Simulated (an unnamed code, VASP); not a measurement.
**Bi2Se3 in VASP and in the unnamed code**

```
CELL_PARAMETERS angstrom
4.12947 0.00000 0.00000
2.06473 3.57622 0.00000
0.00000 0.00000 41.98954
ATOMIC_POSITIONS crystal
Bi 0.33333 0.33333 0.22784
Bi 0.00000 0.00000 0.31895
Bi 0.00000 0.00000 0.45443
Bi 0.66667 0.66667 0.54557
Bi 0.66667 0.66667 0.68105
Bi 0.33333 0.33333 0.77216
Se 0.00000 0.00000 0.19089
Se 0.66667 0.66667 0.27357
Se 0.66667 0.66667 0.41702
Se 0.33333 0.33333 0.35648
Se 0.33333 0.33333 0.50000
Se 0.33333 0.33333 0.64352
Se 0.00000 0.00000 0.58297
Se 0.00000 0.00000 0.72643
Se 0.66667 0.66667 0.80911
```

Alike in both runs: functional PBEsol; k mesh 6 × 6 × 1; occupations gaussian, width 0.1 eV; no spin polarisation.

The unnamed code relaxed the structure, and its values are those at the end. VASP's run is a single point on that final structure, the one shown.

```csv
,VASP,unnamed code
version,VASP 6.6.1,unnamed code
potentials or method,"VASP PAW PBE potentials, release 64 (Bi_d, Se)","plane-wave PAW, scalar-relativistic"
plane-wave cutoff (eV),400,420
valence electrons in the cell,144,234
```

VASP gave:

* rms of the force components (eV/Å): 0.008

Task: Estimate the unnamed code's values.

Result: rms of the force components (eV/Å): 0.001.

VASP's potentials were made for PBE, not for PBEsol, and the unnamed code warns of the same on its side. VASP's potentials hold 144 valence electrons a cell and the unnamed code's 234, so a difference there can come from the potentials and not from the codes.

Neither program's run includes spin-orbit coupling.

How long it took:

- unnamed code: 33 s of wall time on 8 threads of an Arm Neoverse V1, started by `dft run input.yaml --threads 8 --pin off --max-ram 18432MiB --backend cpu --events-out ev --progress --plain --runs-dir out`.

Each time is that of a single run on a host shared with other jobs, which can slow it. The unnamed code's time covers its whole relaxation, of 3 steps. The unnamed code was a development build. These times show the scale of the cost.
